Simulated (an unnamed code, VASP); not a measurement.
One calculation of Mg2Ti2O3, two programs

```
Mg Ti O
1.0
     1.47137    0.84950   10.02952
    -1.47137    0.84950   10.02952
     0.00000   -1.69899   10.02952
Mg Ti O
2 2 3
Direct
  0.62553 0.62553 0.62553
  0.37447 0.37447 0.37447
  0.87106 0.87106 0.87106
  0.12894 0.12894 0.12894
  0.25190 0.25190 0.25190
  0.74810 0.74810 0.74810
  0.00000 0.00000 0.00000
```

Alike in both runs: task single point; functional PBE; k mesh 12 × 12 × 12; occupations gaussian, width 0.1 eV; no spin polarisation.

|  | VASP | unnamed code |
| --- | --- | --- |
| version | VASP 6.6.1 | unnamed code |
| potentials or method | VASP PAW PBE potentials, release 64 (Mg, Ti_sv, O) | scalar-relativistic, plane waves, PAW |
| plane-wave cutoff (eV) | 520 | 420 |
| valence electrons in the cell | 46 | 62 |

|  | VASP | unnamed code | unnamed code less VASP |
| --- | --- | --- | --- |
| gap on the k mesh at the Fermi level (eV) | none | none | - |
| pressure (GPa) | -0.3 | 0.0 | +0.27 |
| rms of the force components (eV/Å) | 0.016 | 0.001 | -0.0148 |

Atom by atom the forces differ by 0.016 eV/Å (rms over components). A gap of «none» marks a metal or a gap that the smearing closes. VASP's potentials hold 46 valence electrons a cell and the unnamed code's 62, so a difference there can come from the potentials and not from the codes.

Cost of the runs:

- unnamed code: 72 s of wall time on 1 thread of an Intel Xeon 6975P-C (Granite Rapids), started by `dft run input.yaml --threads 1 --pin off --max-ram 2560MiB --backend cpu --events-out ev --progress --plain --runs-dir out`.

Each run was timed once on a host shared with other jobs, which can slow it. A time includes anything else that the run computed. The unnamed code was a development build. These times show the scale of the cost.
